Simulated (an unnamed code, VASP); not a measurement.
# SnO in VASP and in the unnamed code

Contents of POSCAR:

```
SnO
1.0
    3.8305139423      0.0000000000      0.0000000000
    0.0000000000      3.8305139423      0.0000000000
    0.0000000000      0.0000000000      4.8059711001
Sn O
2 2
Direct
    0.0000000000      0.5000000000      0.2364286208
    0.5000000000      0.0000000000      0.7635713792
    0.5000000000      0.5000000000      0.0000000000
    0.0000000000      0.0000000000      0.0000000000
```

File INCAR.step1:

```
PREC = Accurate ; ENCUT = 660
ISMEAR = -1 ; SIGMA = 0.02
LREAL = False ; LASPH = True
NELM = 200 ; MAGMOM = 0 0 0 0 0 0 0 0 0 0 0 0
LSORBIT = True ; GGA_COMPAT = False
NBANDS = 54 ; GGA = PE
ALGO = Normal ; EDIFF = 1E-5
LWAVE = True ; LCHARG = False
KPAR = 4
```

File INCAR.step2:

```
PREC = Accurate ; ENCUT = 660
EDIFF = 1E-6 ; ISMEAR = -1
SIGMA = 0.02 ; LREAL = False
LASPH = True ; NELM = 200
ALGO = Normal ; ISIF = 2
LWAVE = False ; LCHARG = True
MAGMOM = 0 0 0 0 0 0 0 0 0 0 0 0 ; LORBIT = 11
LSORBIT = True ; GGA_COMPAT = False
LORBMOM = True ; METAGGA = R2SCAN
LMIXTAU = True ; LVHAR = True
NBANDS = 54 ; ISTART = 1
KPAR = 4
```

Contents of KPOINTS:

```
regular mesh
0
Gamma
  6 6 6
```

Input for the unnamed code:

```yaml
crystal:
  lattice:
    - [3.8305139423, 0.0, 0.0]
    - [0.0, 3.8305139423, 0.0]
    - [0.0, 0.0, 4.8059711001]
  atoms:
    - { symbol: Sn, position: [0.0, 0.5, 0.2364286208] }
    - { symbol: Sn, position: [0.5, 0.0, 0.7635713792] }
    - { symbol: O, position: [0.5, 0.5, 0.0] }
    - { symbol: O, position: [0.0, 0.0, 0.0] }
kpoints:
  mp_grid: { grid: [6, 6, 6] }
  band_path:
    path:
      - [0.0, 0.0, 0.0]
      - [0.0, 0.5, 0.0]
      - [0.5, 0.5, 0.0]
      - [0.0, 0.0, 0.5]
      - [0.0, 0.5, 0.5]
      - [0.5, 0.5, 0.5]
      - [-0.072917, -0.072917, 0.0]
    npoints: 1
hamiltonian:
  xc: r2scan
scf:
  occupations: { method: fermi_dirac, width: 0.02 }
  n_extra_bands: 10
magnetization:
  noncollinear: true
  spin_orbit: true
output:
  forces: true
  stress: true
  eigenvalues: true
  write_density: true
  write_potential: true
  elf: true
  volumetric_format: npy
```

Change from the starting cell: hydrostatic strain +1.0%.

Alike in both runs: task single point; functional r2SCAN; k mesh 6 × 6 × 6; occupations fermi-dirac, width 0.02 eV; non-collinear spin, spin-orbit coupling.

|  | VASP | unnamed code |
| --- | --- | --- |
| version | VASP 6.6.1 | unnamed code |
| potentials or method | VASP PAW PBE potentials, release 64 (Sn_d, O) | plane waves, PAW |
| plane-wave cutoff (eV) | 660 | 500 |
| valence electrons in the cell | 40 | 40 |

|  | VASP | unnamed code | unnamed code less VASP |
| --- | --- | --- | --- |
| pressure (GPa) | 0.1 | -0.4 | -0.51 |
| traceless stress, the component that is largest in VASP (GPa) | 0.94 | 1.01 | +0.063 |
| rms of the force components (eV/Å) | 0.050 | 0.006 | -0.0445 |

VASP's potentials were made for PBE, not for r2SCAN. Atom by atom the forces differ by 0.056 eV/Å (rms over components). With one functional, cell and mesh, what is left measures potentials, basis and numerics.

Cost of the runs:

- unnamed code: 19 s of wall time on 1 NVIDIA H100 GPU, with 2 threads of an AMD EPYC 7R13 (Zen 3).

Each run was timed once on a host shared with other jobs, which can slow it. A run may also have computed things that aren't shown. The unnamed code was a development build. These times show the scale of the cost.
